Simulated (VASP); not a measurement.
# ZrS2 in VASP: notebook, part 2 of 2

VASP 6.6.1. Earlier steps stand in the parts before.

### Step 4. Single point, PBE+D3(BJ)

This run uses another cell than the first one.

INCAR

```
SYSTEM = ZrS2
PREC = Accurate
ENCUT = 400
EDIFF = 1E-6
ISMEAR = 0
SIGMA = 0.02
LREAL = .FALSE.
LASPH = .TRUE.
NELM = 120
ALGO = Normal
ISIF = 2
LWAVE = .FALSE.
LCHARG = .TRUE.
LDIPOL = .TRUE.
IDIPOL = 3
DIPOL = 0.5 0.5 0.500
GGA = PE
IVDW = 12
LELF = .TRUE.
LVHAR = .TRUE.
LVACPOTAV = .TRUE.
NBANDS = 19
GGA_COMPAT = .FALSE.
NELMDL = -8
```

KPOINTS

```
Automatic mesh
0
G
  9 9 1
  0 0 0
```

POSCAR

```
ZrS2
1.0
    3.4670000000      0.0000000000      0.0000000000
   -1.7335000000      3.0025100749      0.0000000000
    0.0000000000      0.0000000000     32.0000000000
Zr S
1 2
Direct
    0.0000000000      0.0000000000      0.5000000000
    0.3333333333      0.6666666667      0.5436093750
    0.6666666667      0.3333333333      0.4563906250
```

Potentials or basis: VASP PAW PBE potentials, release 64 (Zr_sv, S).

Command:

```bash
$ cat potpaw_PBE.64/Zr_sv/POTCAR potpaw_PBE.64/S/POTCAR > POTCAR
$ mpirun -np 1 vasp_std > vasp.out
```

OUTCAR:

```text
SYSTEM = ZrS2
   PREC = Accurate
   ENCUT = 400
   EDIFF = 1E-6
   ISMEAR = 0
   LREAL = .FALSE.
   LASPH = .TRUE.
   NELM = 120
   ISIF = 2
   GGA = PE
   IVDW = 12
   NELMDL = -8
 IVDW          = 12

 ion  position               nearest neighbor table
   1  0.000  0.000  0.500-   2 2.44   3 2.44   2 2.44   3 2.44   3 2.44   2 2.44
   2  0.333  0.667  0.544-   1 2.44   1 2.44   1 2.44
   3  0.667  0.333  0.456-   1 2.44   1 2.44   1 2.44

  LATTYP: Found a hexagonal cell.
 ALAT       =     3.4670000000
 C/A-ratio  =     9.2298817421

  Lattice vectors:

 A1 = (   3.4670000000,   0.0000000000,   0.0000000000)
 A2 = (  -1.7335000000,   3.0025100749,   0.0000000000)
 A3 = (   0.0000000000,   0.0000000000,  32.0000000000)

Analysis of symmetry for initial positions (statically):
=====================================================================
 Subroutine PRICEL returns:
 Original cell was already a primitive cell.

 Routine SETGRP: Setting up the symmetry group for a
 hexagonal supercell.

 Subroutine GETGRP returns: Found 12 space group operations
 (whereof 12 operations were pure point group operations)
 out of a pool of 24 trial point group operations.

The static configuration has the point symmetry D_3d.

Analysis of symmetry for dynamics (positions and initial velocities):
=====================================================================
 Subroutine PRICEL returns:
 Original cell was already a primitive cell.

 Routine SETGRP: Setting up the symmetry group for a
 hexagonal supercell.

 Subroutine GETGRP returns: Found 12 space group operations
 (whereof 12 operations were pure point group operations)
 out of a pool of 24 trial point group operations.

The dynamic configuration has the point symmetry D_3d.

 Subroutine INISYM returns: Found 12 space group operations
 (whereof 12 operations are pure point group operations),
 and found     1 'primitive' translations

[... 104 lines left out ...]
  volume/ion in A,a.u.               =     111.04       749.31
  Fermi-wavevector in a.u.,A,eV,Ry     =   0.681212  1.287305  6.313786  0.464050
  Thomas-Fermi vector in A             =   1.759929
   LORBIT       =      0    0 simple, 1 ext, 2 COOP (PROOUT), +10 PAW based schemes
   GGA     = PE    functional components
   LHFCALC =     F    Hartree Fock is set to
   AEXX    =    0.0000 exact exchange contribution
   IVDW    =    12    specifies the selected vdW correction
   LEPSILON=     F    determine dielectric tensor
   LRPA    =     F    only Hartree local field effects (RPA)
 non-spin polarized calculation
 Gauss-broadening in eV      SIGMA  =   0.02
  energy-cutoff  :      400.00
  volume of cell :      333.11
 maximum number of plane-waves:      6099
 NGX is ok and might be reduce to    24
   NGX = 11   NGY = 11   NGZ =105

 dipolmoment           0.000000      0.000000      0.000000 electrons x Angstroem

 number of electron      23.9999999 magnetization

 dipolmoment           0.000000      0.000000     -0.000000 electrons x Angstroem

 Free energy of the ion-electron system (eV)
  ---------------------------------------------------
  ext. energy  EPLUGINS =         0.00000000
  ---------------------------------------------------
  free energy    TOTEN  =       -20.84739333 eV

  energy without entropy =      -20.84739333  energy(sigma->0) =      -20.84739333

 E-fermi :  -3.6682     XC(G=0):  -2.1567

 val. band max:       -3.8921871324   @ k =   0.0000   0.0000   0.0000
 cond. band min:      -2.9632159850   @ k =   0.4444  -0.0000   0.0000
 fundamental gap:      0.9289711474
 Fermi energy:        -3.6682234758

 k-point     1 :       0.0000    0.0000    0.0000
  band No.  band energies     occupation
      1     -52.3309      2.00000
      2     -30.5688      2.00000
      3     -30.2816      2.00000
      4     -30.2816      2.00000
      5     -17.0580      2.00000
      6     -15.5257      2.00000
[... 241 lines left out ...]
      6     -15.5277      2.00000
[... 11 lines left out ...]
     18       5.0422      0.00000
     19       5.2183      0.00000

------------------------ aborting loop because EDIFF is reached ----------------------------------------

 Edisp (eV)   -0.83287

 E8    (eV) :    -0.3781

  FORCE on cell =-STRESS in cart. coord.  units (eV):
  Direction    XX          YY          ZZ          XY          YZ          ZX
  --------------------------------------------------------------------------------------
  -------------------------------------------------------------------------------------
  Total       7.29347     7.29347     5.80138    -0.00000     0.00000    -0.00000
  in kB      35.07973    35.07973    27.90317    -0.00000     0.00000    -0.00000
  external pressure =       32.69 kB  Pullay stress =        0.00 kB

 VOLUME and BASIS-vectors are now :
 -----------------------------------------------------------------------------
  energy-cutoff  :      400.00
  volume of cell :      333.11
      direct lattice vectors                 reciprocal lattice vectors
     3.467000000  0.000000000  0.000000000     0.288433804  0.166527335  0.000000000
    -1.733500000  3.002510075  0.000000000     0.000000000  0.333054669  0.000000000
     0.000000000  0.000000000 32.000000000     0.000000000  0.000000000  0.031250000

 POSITION                                       TOTAL-FORCE (eV/Angst)
 -----------------------------------------------------------------------------------
      0.00000      0.00000     16.00000        -0.000000      0.000000      0.000000
     -0.00000      2.00167     17.39550        -0.000000     -0.000000      2.098124
      1.73350      1.00084     14.60450         0.000000      0.000000     -2.098124
 -----------------------------------------------------------------------------------
    total drift:                               -0.000000      0.000000     -0.000000

  FREE ENERGIE OF THE ION-ELECTRON SYSTEM (eV)
  ---------------------------------------------------
  free  energy   TOTEN  =       -21.6802656820 eV

  energy  without entropy=      -21.6802656820  energy(sigma->0) =      -21.68026568

 vacuum level on the upper side and lower side of the slab         2.160         2.160
```

OSZICAR:

```text
N       E                     dE             d eps       ncg     rms          rms(c)
DAV:   1     0.158393673516E+03    0.15839E+03   -0.92266E+03   608   0.749E+02
DAV:   2    -0.310510031093E+01   -0.16150E+03   -0.15605E+03   632   0.198E+02
DAV:   3    -0.220107331358E+02   -0.18906E+02   -0.18807E+02   810   0.624E+01
[... 17 lines left out ...]
DAV:  21    -0.208473788402E+02   -0.54120E-04   -0.28726E-06   487   0.483E-03    0.434E-03
DAV:  22    -0.208473843676E+02   -0.55274E-05   -0.13011E-07   560   0.161E-03    0.134E-03
DAV:  23    -0.208473899295E+02   -0.55619E-05   -0.13509E-07   502   0.116E-03    0.942E-04
DAV:  24    -0.208473927376E+02   -0.28081E-05   -0.87118E-08   483   0.819E-04    0.462E-04
DAV:  25    -0.208473933281E+02   -0.59046E-06   -0.78252E-09   477   0.290E-04
   1 F= -.21680266E+02 E0= -.21680266E+02  d E =-.965420E-58
```

Run time: 75 s. Hardware: 1 thread of Intel Xeon 8481C, shared host; peak memory 0.35 GiB.

What came out:

```
Free energy                : -21.6803 eV
Largest force              : 2.098 eV/Å
Band gap on the k mesh     : 0.93 eV (least direct gap 1.62 eV)
Dispersion energy per atom : -0.278 eV
```

Forces on the atoms (eV/Å):
```
Zr   0.000  0.000  0.000
S    0.000  0.000  2.098
S    0.000  0.000 -2.098
```

### Step 5. Single point, PBE+D3(BJ)

This run uses another cell than the first one.

INCAR: that of step 4 with these lines changed.

```diff
@@ -12,3 +12,3 @@
 LWAVE = .FALSE.
-LCHARG = .TRUE.
+LCHARG = .FALSE.
 LDIPOL = .TRUE.
@@ -18,5 +18,2 @@
 IVDW = 12
-LELF = .TRUE.
-LVHAR = .TRUE.
-LVACPOTAV = .TRUE.
 NBANDS = 19
```

KPOINTS

```
regular mesh
0
G
  9 9 1
  0 0 0
```

POSCAR

```
ZrS2
1.0
    3.8320000000      0.0000000000      0.0000000000
   -1.9160000000      3.3186093473      0.0000000000
    0.0000000000      0.0000000000     32.0000000000
Zr S
1 2
Direct
    0.0000000000      0.0000000000      0.5000000000
    0.3333333333      0.6666666667      0.5475625000
    0.6666666667      0.3333333333      0.4524375000
```

Command:

```bash
$ cat potpaw_PBE.64/Zr_sv/POTCAR potpaw_PBE.64/S/POTCAR > POTCAR
$ mpirun -np 1 vasp_std > vasp.out
```

Wall time 2.5 min (1 thread of Intel Xeon (Emerald Rapids), shared host); peak memory 0.44 GiB.

The run converged. Its results:

* Free energy: -21.8004 eV
* Largest force: 1.354 eV/Å
* Band gap on the k mesh: 1.20 eV (least direct gap 1.64 eV)
* Dispersion energy per atom: -0.218 eV

Forces in eV/Å, atoms in the order of the input:
```
Zr   0.000  0.000  0.000
S    0.000  0.000 -1.354
S    0.000  0.000  1.354
```

Levels at points of the mesh, in eV from the valence-band top:
| k point | band 10 | band 11 | band 12 | band 13 | band 14 | band 15 |
| --- | --- | --- | --- | --- | --- | --- |
| (0.00, 0.00, 0.00) | -0.60 | 0.00 | 0.00 | 1.64 | 1.64 | 2.35 |

### Step 6. Single point, PBE+D3(BJ)

This run uses another cell than the first one.

INCAR

```
ALGO = Normal
DIPOL = 0.5 0.5 0.500
EDIFF = 1E-6
ENCUT = 400
GGA = PE
GGA_COMPAT = False
IDIPOL = 3
ISIF = 2
ISMEAR = 0
IVDW = 12
LASPH = True
LCHARG = False
LDIPOL = True
LREAL = False
LWAVE = False
NBANDS = 19
NELM = 120
NELMDL = -8
PREC = Accurate
SIGMA = 0.02
```

KPOINTS

```
k-points
0
Gamma
  9 9 1
```

POSCAR

```
ZrS2
1.0
    3.5880000000      0.0000000000      0.0000000000
   -1.7940000000      3.1072991488      0.0000000000
    0.0000000000      0.0000000000     32.0000000000
Zr S
1 2
Direct
    0.0000000000      0.0000000000      0.5000000000
    0.3333333333      0.6666666667      0.5485468750
    0.6666666667      0.3333333333      0.4514531250
```

Potentials or basis: VASP PAW PBE potentials, release 64 (Zr_sv, S).

Command:

```bash
$ cat potpaw_PBE.64/Zr_sv/POTCAR potpaw_PBE.64/S/POTCAR > POTCAR
$ mpirun -np 1 vasp_std > vasp.out
```

Run time: 2.1 min. Hardware: 1 thread of Intel Xeon (Emerald Rapids), shared host; peak memory 0.36 GiB.

The run converged. Its results:

| Item | Value |
| --- | --- |
| Free energy | -22.0919 eV |
| Largest force | 0.768 eV/Å |
| Band gap on the k mesh | 0.71 eV (least direct gap 1.61 eV) |
| Dispersion energy per atom | -0.250 eV |

Forces in eV/Å, atoms in the order of the input:
```
Zr   0.000  0.000  0.000
S    0.000  0.000 -0.768
S    0.000  0.000  0.768
```

Levels at points of the mesh, in eV from the valence-band top:
| k point | band 10 | band 11 | band 12 | band 13 | band 14 | band 15 |
| --- | --- | --- | --- | --- | --- | --- |
| (0.00, 0.00, 0.00) | -1.20 | 0.00 | 0.00 | 1.61 | 1.61 | 2.06 |

Caveat: semilocal functionals underestimate gaps, and a narrow one can read as zero.

### Step 7. Summary

```csv
cell,gap on the mesh (eV),largest force (eV/Å)
"a = 3.771, b = 3.771, c = 32.000 Å, angles 90.0, 90.0, 120.0°, 3 atoms, atomic positions A",1.22,0.87
"a = 3.467, b = 3.467, c = 32.000 Å, angles 90.0, 90.0, 120.0°, 3 atoms, atomic positions B",0.82,1.62
"a = 3.467, b = 3.467, c = 32.000 Å, angles 90.0, 90.0, 120.0°, 3 atoms, atomic positions C",0.93,2.10
"a = 3.832, b = 3.832, c = 32.000 Å, angles 90.0, 90.0, 120.0°, 3 atoms, atomic positions D",1.20,1.35
"a = 3.588, b = 3.588, c = 32.000 Å, angles 90.0, 90.0, 120.0°, 3 atoms, atomic positions E",0.71,0.77
```

Alike in all rows: task single point; level PBE+D3(BJ); potentials or basis VASP PAW PBE potentials, release 64 (Zr_sv, S); no spin polarisation; k mesh 9 × 9 × 1; cutoff (eV) 400; smearing gaussian 0.02 eV.

Caveats: semilocal functionals underestimate gaps, and a narrow one can read as zero (at least some runs).

Total energies depend on the potentials used, so only differences within one code and one set of settings carry meaning.
